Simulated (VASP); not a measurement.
# Ru (Im-3m) in VASP: single point with PBE

Aim: the single point of Ru with PBE.

Everything below comes from runs of VASP 6.6.1. Logs are shortened: lines on timing, memory, paths and dates and some standing lists are left out, and cuts for length are marked.

## (1) The cell of the first run

The structure is cubic, space group Im-3m (No. 229). Conventional cell: a = 3.175 Å, b = 3.175 Å, c = 3.175 Å, α = 90.00°, β = 90.00°, γ = 90.00°. Ru (site symmetry m-3m) has 14 Ru at 2.75 to 3.18 Å within 3.6 Å.

This isn't the form of Ru at room conditions, which is hcp.

## (2) Single point, PBE, collinear spin, ferromagnetic start

Contents of INCAR:

```
PREC = Accurate
ENCUT = 500
EDIFF = 1E-6
ISMEAR = -1
SIGMA = 0.1
LREAL = False
LASPH = True
NELM = 200
ALGO = Normal
ISIF = 2
LWAVE = False
LCHARG = True
ISPIN = 2
MAGMOM = -0.97
LORBIT = 11
LMAXMIX = 4
GGA = PE
LELF = True
LVHAR = True
NBANDS = 17
GGA_COMPAT = False
```

Contents of KPOINTS:

```
regular mesh
0
Gamma
  8 8 8
```

Contents of POSCAR:

```
Ru
1.0
   -1.5876660000      1.5876660000      1.5876660000
    1.5876660000     -1.5876660000      1.5876660000
    1.5876660000      1.5876660000     -1.5876660000
Ru
1
Direct
    0.0000000000      0.0000000000      0.0000000000
```

Potentials or basis: VASP PAW PBE potentials, release 64 (Ru_pv).

On the command line:

```console
$ cat potpaw_PBE.64/Ru_pv/POTCAR > POTCAR
$ mpirun -np 1 vasp_std > vasp.out
```

OUTCAR:

```text
PREC = Accurate
   ENCUT = 500
   EDIFF = 1E-6
   ISMEAR = -1
   LREAL = False
   LASPH = True
   NELM = 200
   ISIF = 2
   ISPIN = 2
   LORBIT = 11
   GGA = PE

 ion  position               nearest neighbor table
   1  0.000  0.000  0.000-

  LATTYP: Found a body centered cubic cell.
 ALAT       =     3.1753320000

  Lattice vectors:

 A1 = (  -1.5876660000,   1.5876660000,   1.5876660000)
 A2 = (   1.5876660000,  -1.5876660000,   1.5876660000)
 A3 = (   1.5876660000,   1.5876660000,  -1.5876660000)

Analysis of symmetry for initial positions (statically):
=====================================================================
 Subroutine PRICEL returns:
 Original cell was already a primitive cell.

 Routine SETGRP: Setting up the symmetry group for a
 body centered cubic supercell.

 Subroutine GETGRP returns: Found 48 space group operations
 (whereof 48 operations were pure point group operations)
 out of a pool of 48 trial point group operations.

The static configuration has the point symmetry O_h .

Analysis of symmetry for dynamics (positions and initial velocities):
=====================================================================
 Subroutine PRICEL returns:
 Original cell was already a primitive cell.

 Routine SETGRP: Setting up the symmetry group for a
 body centered cubic supercell.

 Subroutine GETGRP returns: Found 48 space group operations
 (whereof 48 operations were pure point group operations)
 out of a pool of 48 trial point group operations.

The dynamic configuration has the point symmetry O_h .

Analysis of structural, dynamic, and magnetic symmetry:
=====================================================================
 Subroutine PRICEL returns:
 Original cell was already a primitive cell.

 Routine SETGRP: Setting up the symmetry group for a
 body centered cubic supercell.

 Subroutine GETGRP returns: Found 48 space group operations
 (whereof 48 operations were pure point group operations)
 out of a pool of 48 trial point group operations.

The overall configuration has the point symmetry O_h .

 Subroutine INISYM returns: Found 48 space group operations
 (whereof 48 operations are pure point group operations),
 and found     1 'primitive' translations

----------------------------------------------------------------------------------------

                                     Primitive cell

  volume of cell :      16.0080

  direct lattice vectors                    reciprocal lattice vectors
    -1.587666000  1.587666000  1.587666000     0.000000000  0.314927699  0.314927699
     1.587666000 -1.587666000  1.587666000     0.314927699  0.000000000  0.314927699
     1.587666000  1.587666000 -1.587666000     0.314927699  0.314927699  0.000000000

  length of vectors
     2.749918177  2.749918177  2.749918177     0.445375023  0.445375023  0.445375023

  position of ions in fractional coordinates (direct lattice)
     0.000000000  0.000000000  0.000000000

  ion indices of the primitive-cell ions
   primitive index   ion index
                 1           1

----------------------------------------------------------------------------------------

 KPOINTS: regular mesh

Automatic generation of k-mesh.
 Grid dimensions read from file:
 generate k-points for:    8    8    8

 Generating k-lattice:

  Cartesian coordinates                     Fractional coordinates (reciprocal lattice)
     0.000000000  0.039365962  0.039365962     0.125000000  0.000000000  0.000000000
     0.039365962  0.000000000  0.039365962     0.000000000  0.125000000  0.000000000
     0.039365962  0.039365962  0.000000000     0.000000000  0.000000000  0.125000000

  Length of vectors
     0.055671878  0.055671878  0.055671878

  Shift w.r.t. Gamma in fractional coordinates (k-lattice)
     0.000000000  0.000000000  0.000000000

 Subroutine IBZKPT returns following result:
 ===========================================

 Found     29 irreducible k-points:

 Following reciprocal coordinates:
            Coordinates               Weight
  0.000000  0.000000  0.000000      1.000000
  0.125000  0.000000  0.000000     12.000000
  0.250000  0.000000  0.000000     12.000000
  0.375000  0.000000  0.000000     12.000000
  0.500000  0.000000  0.000000      6.000000
  0.125000  0.125000  0.000000     24.000000
[... 16 lines left out ...]
 -0.250000  0.250000  0.250000      6.000000
 -0.375000  0.375000  0.250000     24.000000
 [... further k-points ...]
   k-points           NKPTS =     29   k-points in BZ     NKDIM =     29   number of bands    NBANDS=     17
   number of dos      NEDOS =    301   number of ions     NIONS =      1
   total plane-waves  NPLWV =   8000
   dimension x,y,z NGX =    20 NGY =   20 NGZ =   20
   dimension x,y,z NGXF=    40 NGYF=   40 NGZF=   40
   ions per type =               1
   NGX,Y,Z   is equivalent  to a cutoff of  12.09, 12.09, 12.09 a.u.
   NGXF,Y,Z  is equivalent  to a cutoff of  24.18, 24.18, 24.18 a.u.
 SYSTEM =  unknown system
   PREC   = accura    normal or accurate (medium, high low for compatibility)
   ISTART =      0    job   : 0-new  1-cont  2-samecut
   ICHARG =      2    charge: 1-file 2-atom 10-const
   ISPIN  =      2    spin polarized calculation?
   LNONCOLLINEAR =      F non collinear calculations
   LSORBIT =      F    spin-orbit coupling
   LASPH  =      T    aspherical Exc in radial PAW
   ENCUT  =  500.0 eV  36.75 Ry    6.06 a.u.   5.01  5.01  5.01*2*pi/ulx,y,z
   NELM   =    200;   NELMIN=  2; NELMDL= -5     # of ELM steps
   EDIFF  = 0.1E-05   stopping-criterion for ELM
   LREAL  =      F    real-space projection
   EDIFFG = 0.1E-04   stopping-criterion for IOM
   NSW    =      0    number of steps for IOM
   IBRION =     -1    ionic relax: 0-MD 1-quasi-New 2-CG
   NFREE  =      0    steps in history (QN), initial steepest desc. (CG)
   ISIF   =      2    stress and relaxation
   ISYM   =      2    0-nonsym 1-usesym 2-fastsym
   POTIM  = 0.5000    time-step for ionic-motion
   TEBEG  =    0.0;   TEEND  =   0.0 temperature during run
   PSTRESS=    0.0 pullay stress
   NELECT =      14.0000    total number of electrons
   NUPDOWN=      -1.0000    fix difference up-down
   EMIN   =  10.00;   EMAX   =-10.00  energy-range for DOS
   EFERMI =   0.00;   METHOD = LEGACY
   ISMEAR =    -1;   SIGMA  =   0.10  broadening in eV -4-tet -1-fermi 0-gaus
   EFERMI_NEDOS =   21; number of points for ismear=-14 and -15
   IALGO  =     38    algorithm
   IMIX   =      4    mixing-type and parameters
     AMIX     =   0.40;   BMIX     =  1.00
     AMIX_MAG =   1.60;   BMIX_MAG =  1.00
  volume/ion in A,a.u.               =      16.01       108.03
  Fermi-wavevector in a.u.,A,eV,Ry     =   1.565567  2.958493 33.347887  2.451001
  Thomas-Fermi vector in A             =   2.668024
   LORBIT       =     11    0 simple, 1 ext, 2 COOP (PROOUT), +10 PAW based schemes
   GGA     = PE    functional components
   LHFCALC =     F    Hartree Fock is set to
   AEXX    =    0.0000 exact exchange contribution
   IVDW    =     0    specifies the selected vdW correction
   LEPSILON=     F    determine dielectric tensor
   LRPA    =     F    only Hartree local field effects (RPA)
 spin polarized calculation
  energy-cutoff  :      500.00
  volume of cell :       16.01
 maximum number of plane-waves:       420
   NGX =  9   NGY =  9   NGZ =  9

 number of electron      13.9999993 magnetization      -0.7909940

 Free energy of the ion-electron system (eV)
  ---------------------------------------------------
  ext. energy  EPLUGINS =         0.00000000
  ---------------------------------------------------
  free energy    TOTEN  =        -8.52354795 eV

  energy without entropy =       -8.45912703  energy(sigma->0) =       -8.49133749

 E-fermi :  10.1767     XC(G=0): -13.1017

 val. band max:       10.1266394937   @ k =  -0.3750   0.5000   0.2500
 cond. band min:      10.1783792206   @ k =   0.2500   0.0000   0.0000
 fundamental gap:      0.0517397269
 Fermi energy:        10.1766599103

 spin component 1

 k-point     1 :       0.0000    0.0000    0.0000
  band No.  band energies     occupation
      1     -31.9426      1.00000
      2     -31.9426      1.00000
      3     -31.9426      1.00000
      4       3.1147      1.00000
      5       8.1047      1.00000
      6       8.1047      1.00000
[... 9 lines left out ...]
     16      39.0514      0.00000
     17      39.0514      0.00000

 k-point     2 :       0.1250    0.0000    0.0000
  band No.  band energies     occupation
      1     -32.0376      1.00000
      2     -31.9741      1.00000
      3     -31.9425      1.00000
      4       3.6946      1.00000
      5       7.8628      1.00000
      6       8.0807      1.00000
[... 9 lines left out ...]
     16      36.8192      0.00000
     17      38.5702      0.00000
[... 421 lines left out ...]
 k-point    24 :      -0.3750    0.3750    0.2500
  band No.  band energies     occupation
      1     -32.4127      1.00000
      2     -32.2437      1.00000
      3     -32.1795      1.00000
      4       6.4935      1.00000
      5       6.9627      1.00000
      6       8.7603      1.00000
[... 9 lines left out ...]
     16      37.1687      0.00000
     17      38.9299      0.00000

 [... further k-points ...]

 spin component 2

 k-point     1 :       0.0000    0.0000    0.0000
  band No.  band energies     occupation
      1     -32.5802      1.00000
      2     -32.5802      1.00000
      3     -32.5802      1.00000
      4       2.9980      1.00000
      5       7.7139      1.00000
      6       7.7139      1.00000
[... 9 lines left out ...]
     16      38.5877      0.00000
     17      38.5877      0.00000

 k-point     2 :       0.1250    0.0000    0.0000
  band No.  band energies     occupation
      1     -32.6731      1.00000
      2     -32.6110      1.00000
      3     -32.5801      1.00000
      4       3.5761      1.00000
      5       7.4799      1.00000
      6       7.6914      1.00000
[... 9 lines left out ...]
     16      36.4936      0.00000
     17      38.4055      0.00000
[... 421 lines left out ...]
 k-point    24 :      -0.3750    0.3750    0.2500
  band No.  band energies     occupation
      1     -33.0403      1.00000
      2     -32.8747      1.00000
      3     -32.8119      1.00000
      4       5.9644      1.00000
      5       6.3809      1.00000
      6       8.3843      1.00000
[... 9 lines left out ...]
     16      36.9142      0.00000
     17      38.7400      0.00000

 [... further k-points ...]
[... 5 lines left out ...]
  --------------------------------------------------------------------------------------
  -------------------------------------------------------------------------------------
  Total       -2.2033648     -2.2033648     -2.2033648     -0.0000000     -0.0000000      0.0000000
  in kB     -220.5258807   -220.5258807   -220.5258807     -0.0000000     -0.0000000      0.0000000
  external PRESSURE =    -220.5258807 kB  Pullay stress =       0.0000000 kB

 VOLUME and BASIS-vectors are now :
 -----------------------------------------------------------------------------
  energy-cutoff  :      500.00
  volume of cell :       16.01
      direct lattice vectors                 reciprocal lattice vectors
    -1.587666000  1.587666000  1.587666000     0.000000000  0.314927699  0.314927699
     1.587666000 -1.587666000  1.587666000     0.314927699  0.000000000  0.314927699
     1.587666000  1.587666000 -1.587666000     0.314927699  0.314927699  0.000000000

 POSITION                                       TOTAL-FORCE (eV/Angst)
 -----------------------------------------------------------------------------------
      0.00000      0.00000      0.00000         0.000000     -0.000000      0.000000
 -----------------------------------------------------------------------------------
    total drift:                                0.000000     -0.000000      0.000000

  FREE ENERGIE OF THE ION-ELECTRON SYSTEM (eV)
  ---------------------------------------------------
  free  energy   TOTEN  =        -8.5235479529 eV

  energy  without entropy=       -8.4591270328  energy(sigma->0) =       -8.49133749

 total charge

# of ion       s       p       d       tot
------------------------------------------
    1        0.343   6.211   5.843  12.397

 magnetization (x)

# of ion       s       p       d       tot
------------------------------------------
    1        0.002   0.007  -0.796  -0.788
```

It took 17 s on 1 thread of Intel Xeon 8481C, shared host; peak memory 0.14 GiB.

What came out:

- Free energy: -8.5235 eV
- Pressure: -22.1 GPa
- Net moment: -0.79 μB per cell
- Site moments: Ru -0.79 μB
- Valence electrons inside the program's atomic spheres: Ru 12.40

Levels at points of the mesh, in eV from the Fermi level:
Spin up:
```csv
k point,band 2,band 3,band 4,band 5,band 6,band 7,band 8,band 9,band 10,band 11
"(0.00, 0.00, 0.00)",-42.12,-42.12,-7.06,-2.07,-2.07,-2.07,0.44,0.44,11.35,16.99
"(0.50, 0.00, 0.00)",-42.33,-42.12,-4.93,-3.52,0.31,0.78,1.20,2.20,8.86,11.35
"(0.50, 0.50, 0.50)",-42.57,-42.57,-4.75,-4.75,1.72,1.72,1.72,8.64,8.64,8.64
```
Spin down:
| k point | band 3 | band 4 | band 5 | band 6 | band 7 | band 8 | band 9 | band 10 | band 11 | band 12 |
| --- | --- | --- | --- | --- | --- | --- | --- | --- | --- | --- |
| (0.00, 0.00, 0.00) | -42.76 | -7.18 | -2.46 | -2.46 | -2.46 | -0.45 | -0.45 | 10.31 | 16.96 | 16.96 |
| (0.50, 0.00, 0.00) | -42.76 | -5.29 | -3.87 | -0.43 | -0.11 | 1.12 | 1.73 | 8.48 | 10.31 | 13.34 |
| (0.50, 0.50, 0.50) | -43.20 | -5.35 | -5.35 | 1.25 | 1.25 | 1.25 | 8.57 | 8.57 | 8.57 | 10.31 |

Caveat: the cell stands under tension; an empty level that is flat over the whole mesh can mark a ghost state of the potentials, or a narrow d or f band.
